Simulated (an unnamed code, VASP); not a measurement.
# Two plane-wave programs on GaOs3Pt12

```
Ga Os Pt
1.0
     7.93361    0.00008   -0.00007
     0.00009    5.56034    0.00092
    -0.00006    0.00093    5.55599
Ga Os Pt
1 3 12
Cartesian
  3.9565 2.7874 5.5498
  7.9238 0.0068 0.0001
  7.9238 2.7888 5.5514
  7.9237 0.0065 2.7662
  3.9569 0.0085 5.5483
  1.9104 1.3935 1.3634
  3.9569 0.0066 2.7726
  6.0033 1.3936 1.3633
  7.9238 2.7869 2.7693
  1.9106 4.1805 1.3639
  1.9030 1.3914 4.1801
  3.9569 2.7863 2.7809
  6.0033 4.1806 1.3638
  6.0108 1.3915 4.1800
  1.9037 4.1824 4.1804
  6.0103 4.1825 4.1803
```

Alike in both runs: task single point; functional PBE; k mesh 4 × 6 × 6; occupations gaussian, width 0.1 eV; no spin polarisation.

|  | VASP | unnamed code |
| --- | --- | --- |
| version | VASP 6.6.1 | unnamed code |
| potentials or method | VASP PAW PBE potentials, release 64 (Ga_d, Os, Pt) | scalar-relativistic, plane waves, PAW |
| plane-wave cutoff (eV) | 520 | 420 |
| valence electrons in the cell | 157 | 277 |

```tsv
	VASP	unnamed code	unnamed code less VASP
gap on the k mesh at the Fermi level (eV)	none	none	-
pressure (GPa)	-0.3	0.1	+0.39
traceless stress, the component that is largest in VASP (GPa)	-0.52	-0.54	-0.022
rms of the force components (eV/Å)	0.017	0.018	+0.0007
```

Atom by atom the forces differ by 0.004 eV/Å (rms over components). A gap of «none» marks a metal or a gap that the smearing closes. VASP's potentials hold 157 valence electrons a cell and the unnamed code's 277, so a difference there can come from the potentials and not from the codes.

Neither program's run includes spin-orbit coupling.

Run times:

|  | VASP | unnamed code |
| --- | --- | --- |
| wall time | not given | 88 s |
| run on | 1 MPI rank | 4 threads |
| processor | AMD EPYC 7R13 (Zen 3) | AMD EPYC 7R43 (Zen 3) |
| GPUs | 1 NVIDIA H100 GPU | none |
| launch command | `mpirun -np 1 vasp_std > vasp.out` | `dft run input.yaml --threads 4 --pin off --max-ram 9216MiB --backend cpu --events-out ev --progress --plain --runs-dir out` |

Each time is that of a single run on a shared host, so it is rough. A run may also have computed things that aren't shown. The unnamed code was a development build. These times show the scale of the cost.
